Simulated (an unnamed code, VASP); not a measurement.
Two plane-wave programs on NbSi

INCAR

```
SYSTEM = NbSi
PREC = Accurate
ENCUT = 500
EDIFF = 1E-6
ISMEAR = -1
SIGMA = 0.1
LREAL = .False.
LASPH = .True.
NELM = 200
ALGO = Normal
ISIF = 2
LWAVE = .False.
LCHARG = .False.
ISPIN = 2
MAGMOM = 0.5 0.5 0 0
LORBIT = 11
LMAXMIX = 4
GGA = PE
NBANDS = 29
GGA_COMPAT = .False.
```

File KPOINTS:

```
Automatic mesh
0
Gamma
  3 3 1
  0 0 0
```

Contents of POSCAR:

```
NbSi
1.0
    3.2014250000      0.0000000000      0.0000000000
    0.0000000000      3.2014250000      0.0000000000
    0.0000000000      0.0000000000      6.4028500000
Nb Si
2 2
Direct
    0.0000000000      0.0000000000      0.0000000000
    0.0000000000      0.0000000000      0.5000000000
    0.5000000000      0.5000000000      0.2500000000
    0.5000000000      0.5000000000      0.7500000000
```

Input for the unnamed code:

```yaml
crystal:
  lattice:
    - [3.201425, 0, 0]
    - [0, 3.201425, 0]
    - [0, 0, 6.40285]
  atoms:
    - { symbol: Nb, position: [0, 0, 0], spin: 0.5 }
    - { symbol: Si, position: [0.5, 0.5, 0.25] }
    - { symbol: Nb, position: [0, 0, 0.5], spin: 0.5 }
    - { symbol: Si, position: [0.5, 0.5, 0.75] }
kpoints:
  mp_grid: { grid: [3, 3, 1], shift: [0, 0, 0] }
hamiltonian:
  xc: pbe
  pseudopotentials: { kind: nc }
magnetization:
  spin_polarized: true
scf:
  occupations: { method: fermi_dirac, width: 0.1 }
```

Alike in both runs: task single point; functional PBE; k mesh 3 × 3 × 1; occupations fermi-dirac, width 0.1 eV; collinear spin.

|  | VASP | unnamed code |
| --- | --- | --- |
| version | VASP 6.6.1 | unnamed-code development build |
| potentials or method | VASP PAW PBE potentials, release 64 (Nb_sv, Si), cutoff 500 eV | scalar-relativistic |

```tsv
	VASP	unnamed code	unnamed code less VASP
net moment per atom (μB)	0.00	0.00	0.000
```

The unnamed code's warnings: seeded moment not kept.

The k mesh is coarse, so the values compare programs but aren't converged.
